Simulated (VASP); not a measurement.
# GaH (I4/mmm) in VASP: single point with PBE

Aim: the single point of GaH with PBE.

Everything below comes from runs of VASP 6.6.1. Logs are shortened: lines on timing, memory, paths and dates and some standing lists are left out, and cuts for length are marked.

**1. The cell of the first run**

Symmetry: I4/mmm, No. 139, tetragonal system. The conventional cell has a = 3.729 Å, b = 3.729 Å, c = 3.716 Å, α = 90.00°, β = 90.00°, γ = 90.00°. Within 2.5 Å of Ga (site symmetry 4/mmm) lie 2 H at 1.86 Å. Within 2.5 Å of H (site symmetry 4/mmm) lie 2 Ga at 1.86 Å.

The cell was generated, and may not be a known phase.

**2. Single point, PBE**

Contents of INCAR:

```
ALGO     = Normal         # electronic algorithm
EDIFF    = 1E-6           # SCF threshold, eV
ENCUT    = 500            # plane-wave cutoff, eV
GGA      = PE             # functional
GGA_COMPAT= False        
ISIF     = 2              # what is computed and relaxed
ISMEAR   = 0              # smearing method
LASPH    = True           # aspherical terms in the spheres
LCHARG   = True           # write CHGCAR
LELF     = True           # ELF
LREAL    = False          # projectors in reciprocal space
LVHAR    = True         
LWAVE    = False          # write WAVECAR
NBANDS   = 14             # bands
NELM     = 120            # most SCF steps
PREC     = Accurate       # precision mode
SIGMA    = 0.15           # smearing width, eV
```

Contents of KPOINTS:

```
k-points
0
Gamma
  6 6 6
```

Contents of POSCAR:

```
GaH
1.0
   -1.8646714210      1.8646714210      1.8579386357
    1.8646714210     -1.8646714210      1.8579386357
    1.8646714210      1.8646714210     -1.8579386357
Ga H
1 1
Direct
    0.0000000000      0.0000000000      0.0000000000
    0.5000000000      0.5000000000      0.0000000000
```

Potentials or basis: VASP PAW PBE potentials, release 64 (Ga_d, H).

Launch:

```
$ cat potpaw_PBE.64/Ga_d/POTCAR potpaw_PBE.64/H/POTCAR > POTCAR
$ mpirun -np 1 vasp_std > vasp.out
```

OUTCAR:

```text
EDIFF = 1E-6
   ENCUT = 500
   GGA = PE
   ISIF = 2
   ISMEAR = 0
   LASPH = True
   LREAL = False
   NELM = 120
   PREC = Accurate

 ion  position               nearest neighbor table
   1  0.000  0.000  0.000-   2 1.86   2 1.86
   2  0.500  0.500  0.000-   1 1.86   1 1.86

  LATTYP: Found a body centered tetragonal cell.
 ALAT       =     3.7293428420
 C/A-ratio  =     0.9963892913

  Lattice vectors:

 A1 = (  -1.8646714210,   1.8646714210,   1.8579386357)
 A2 = (   1.8646714210,  -1.8646714210,   1.8579386357)
 A3 = (   1.8646714210,   1.8646714210,  -1.8579386357)

Analysis of symmetry for initial positions (statically):
=====================================================================
 Subroutine PRICEL returns:
 Original cell was already a primitive cell.

 Routine SETGRP: Setting up the symmetry group for a
 body centered tetragonal supercell.

 Subroutine GETGRP returns: Found 16 space group operations
 (whereof 16 operations were pure point group operations)
 out of a pool of 16 trial point group operations.

The static configuration has the point symmetry D_4h.

Analysis of symmetry for dynamics (positions and initial velocities):
=====================================================================
 Subroutine PRICEL returns:
 Original cell was already a primitive cell.

 Routine SETGRP: Setting up the symmetry group for a
 body centered tetragonal supercell.

 Subroutine GETGRP returns: Found 16 space group operations
 (whereof 16 operations were pure point group operations)
 out of a pool of 16 trial point group operations.

The dynamic configuration has the point symmetry D_4h.

 Subroutine INISYM returns: Found 16 space group operations
 (whereof 16 operations are pure point group operations),
 and found     1 'primitive' translations

----------------------------------------------------------------------------------------

                                     Primitive cell

  volume of cell :      25.8402

  direct lattice vectors                    reciprocal lattice vectors
    -1.864671421  1.864671421  1.857938636     0.000000000  0.268143757  0.269115454
     1.864671421 -1.864671421  1.857938636     0.268143757  0.000000000  0.269115454
     1.864671421  1.864671421 -1.857938636     0.268143757  0.268143757  0.000000000

  length of vectors
     3.225823149  3.225823149  3.225823149     0.379900253  0.379900253  0.379212538

[... 83 lines left out ...]
   NSW    =      0    number of steps for IOM
   IBRION =     -1    ionic relax: 0-MD 1-quasi-New 2-CG
   NFREE  =      0    steps in history (QN), initial steepest desc. (CG)
   ISIF   =      2    stress and relaxation
   ISYM   =      2    0-nonsym 1-usesym 2-fastsym
   POTIM  = 0.5000    time-step for ionic-motion
   TEBEG  =    0.0;   TEEND  =   0.0 temperature during run
   PSTRESS=    0.0 pullay stress
   NELECT =      14.0000    total number of electrons
   NUPDOWN=      -1.0000    fix difference up-down
   EMIN   =  10.00;   EMAX   =-10.00  energy-range for DOS
   EFERMI =   0.00;   METHOD = LEGACY
   ISMEAR =     0;   SIGMA  =   0.15  broadening in eV -4-tet -1-fermi 0-gaus
   EFERMI_NEDOS =   21; number of points for ismear=-14 and -15
   IALGO  =     38    algorithm
   IMIX   =      4    mixing-type and parameters
     AMIX     =   0.40;   BMIX     =  1.00
     AMIX_MAG =   1.60;   BMIX_MAG =  1.00
  volume/ion in A,a.u.               =      12.92        87.19
  Fermi-wavevector in a.u.,A,eV,Ry     =   1.334603  2.522034 24.234233  1.781166
  Thomas-Fermi vector in A             =   2.463372
   LORBIT       =      0    0 simple, 1 ext, 2 COOP (PROOUT), +10 PAW based schemes
   GGA     = PE    functional components
   LHFCALC =     F    Hartree Fock is set to
   AEXX    =    0.0000 exact exchange contribution
   IVDW    =     0    specifies the selected vdW correction
   LEPSILON=     F    determine dielectric tensor
   LRPA    =     F    only Hartree local field effects (RPA)
 non-spin polarized calculation
 Gauss-broadening in eV      SIGMA  =   0.15
  energy-cutoff  :      500.00
  volume of cell :       25.84
 maximum number of plane-waves:       682
   NGX = 11   NGY = 11   NGZ = 11

 number of electron      13.9999982 magnetization

 Free energy of the ion-electron system (eV)
  ---------------------------------------------------
  ext. energy  EPLUGINS =         0.00000000
  ---------------------------------------------------
  free energy    TOTEN  =        -5.29113886 eV

  energy without entropy =       -5.28470385  energy(sigma->0) =       -5.28792136

 E-fermi :   4.0139     XC(G=0): -10.1217

 val. band max:        3.9266947113   @ k =  -0.3333   0.3333   0.1667
 cond. band min:       4.1075536463   @ k =   0.5000   0.5000   0.5000
 fundamental gap:      0.1808589349
 Fermi energy:         4.0139129518

 k-point     1 :       0.0000    0.0000    0.0000
  band No.  band energies     occupation
      1     -11.1138      2.00000
      2     -11.0520      2.00000
      3     -11.0520      2.00000
      4     -11.0505      2.00000
      5     -11.0265      2.00000
      6      -7.0223      2.00000
      7       8.5568      0.00000
      8      11.4938      0.00000
      9      12.7871      0.00000
     10      12.7871      0.00000
     11      17.2902      0.00000
     12      17.2902      0.00000
     13      17.5256      0.00000
     14      17.6015      0.00000
[... 377 lines left out ...]
      1     -11.0819      2.00000
      2     -11.0791      2.00000
      3     -11.0162      2.00000
      4     -10.9970      2.00000
      5     -10.9770      2.00000
      6      -4.0655      2.00000
      7       1.7078      2.00000
      8       7.2220      0.00000
      9       7.6792      0.00000
     10      12.8746      0.00000
     11      15.6702      0.00000
     12      15.8534      0.00000
     13      17.3168      0.00000
     14      21.6393      0.00000

 [... further k-points ...]
[... 5 lines left out ...]
  --------------------------------------------------------------------------------------
  -------------------------------------------------------------------------------------
  Total       -0.0774538     -0.0774538      0.1418864      0.0000000      0.0000000      0.0000000
  in kB       -4.8023903     -4.8023903      8.7974207      0.0000000      0.0000000      0.0000000
  external PRESSURE =      -0.2691200 kB  Pullay stress =       0.0000000 kB

 VOLUME and BASIS-vectors are now :
 -----------------------------------------------------------------------------
  energy-cutoff  :      500.00
  volume of cell :       25.84
      direct lattice vectors                 reciprocal lattice vectors
    -1.864671421  1.864671421  1.857938636     0.000000000  0.268143757  0.269115454
     1.864671421 -1.864671421  1.857938636     0.268143757  0.000000000  0.269115454
     1.864671421  1.864671421 -1.857938636     0.268143757  0.268143757  0.000000000

 POSITION                                       TOTAL-FORCE (eV/Angst)
 -----------------------------------------------------------------------------------
      0.00000      0.00000      0.00000         0.000000      0.000000      0.000000
      0.00000      0.00000      1.85794        -0.000000     -0.000000      0.000000
 -----------------------------------------------------------------------------------
    total drift:                               -0.000000      0.000000     -0.000000

  FREE ENERGIE OF THE ION-ELECTRON SYSTEM (eV)
  ---------------------------------------------------
  free  energy   TOTEN  =        -5.2911388646 eV

  energy  without entropy=       -5.2847038536  energy(sigma->0) =       -5.28792136
```

stdout:

```text
POSCAR found type information on POSCAR GaH
 POSCAR found :  2 types and       2 ions
 scaLAPACK will be used
 LDA part: xc-table for (Slater+PW92), standard interpolation
 POSCAR, INCAR and KPOINTS ok, starting setup
 FFT: planning ... GRIDC
 FFT: planning ... GRID_SOFT
 FFT: planning ... GRID
 WAVECAR not read
 entering main loop
```

Run time: 14 s. Hardware: 1 thread of Intel Xeon 8259CL, shared host; peak memory 0.14 GiB.

Results:

```
Free energy            : -5.2911 eV
Pressure               : 0.0 GPa
Band gap on the k mesh : zero (bands 7 and 8 overlap by 6.52 eV)
```

Caveat: the k points lie up to 0.40 Å⁻¹ apart, too coarse for converged energies and pressures of a metal.

The gap in the log of VASP goes by the Fermi energy; the results here count the filled bands.